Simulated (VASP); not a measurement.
Ag:

```
CELL_PARAMETERS angstrom
0.00000 2.03000 2.03000
2.03000 0.00000 2.03000
2.03000 2.03000 0.00000
ATOMIC_POSITIONS crystal
Ag 0.00000 0.00000 0.00000
```

```yaml
Program: VASP 6.6.1
Task: relaxation of cell and atoms
Functional: PBEsol
Dispersion: D3(BJ)
Potentials_or_basis: VASP PAW PBE potentials, release 64 (Ag)
Cutoff: 500 eV
k_mesh: 18 × 18 × 18
Occupations: gaussian, width 0.1 eV
Spin: no spin polarisation
```

At the start: pressure -6.1 GPa; volume 16.73 Å³/atom.

**Question.** How do energy, volume and symmetry change on relaxing?

**Answer.** Over 6 steps the energy falls by 16.6 meV/atom and the volume is 15.91 Å³/atom (-4.9 %); space group Fm-3m (No. 225, to 0.1 Å) before and after.

The path:
| step | energy change (eV) | largest force (eV/Å) | pressure (GPa) | volume (Å³) |
| --- | --- | --- | --- | --- |
| 1 | 0.0000 | 0.0000 | -6.11 | 16.73 |
| 2 | -0.0027 | 0.0000 | 6.88 | 15.23 |
| 3 | -0.0166 | 0.0000 | -0.04 | 15.91 |
| 4 | -0.0166 | 0.0000 | 0.10 | 15.90 |
| 5 | -0.0166 | 0.0000 | -0.07 | 15.92 |
| 6 | -0.0166 | 0.0000 | 0.00 | 15.91 |

Final structure:
```
Ag
1.0
     0.00000    1.99621    1.99621
     1.99621    0.00000    1.99621
     1.99621    1.99621    0.00000
Ag
1
Cartesian
  1.9962 1.9962 0.0000
```

Caveat: the PAW data sets were made with another functional, which shifts forces and pressure a little.

Cost: the PBEsol+D3(BJ) cell relaxation behind this needed 68 s of wall time on one MPI rank of Intel Xeon 8481C. The command was `mpirun -np 1 vasp_std > vasp.out`. The host was shared with other jobs.
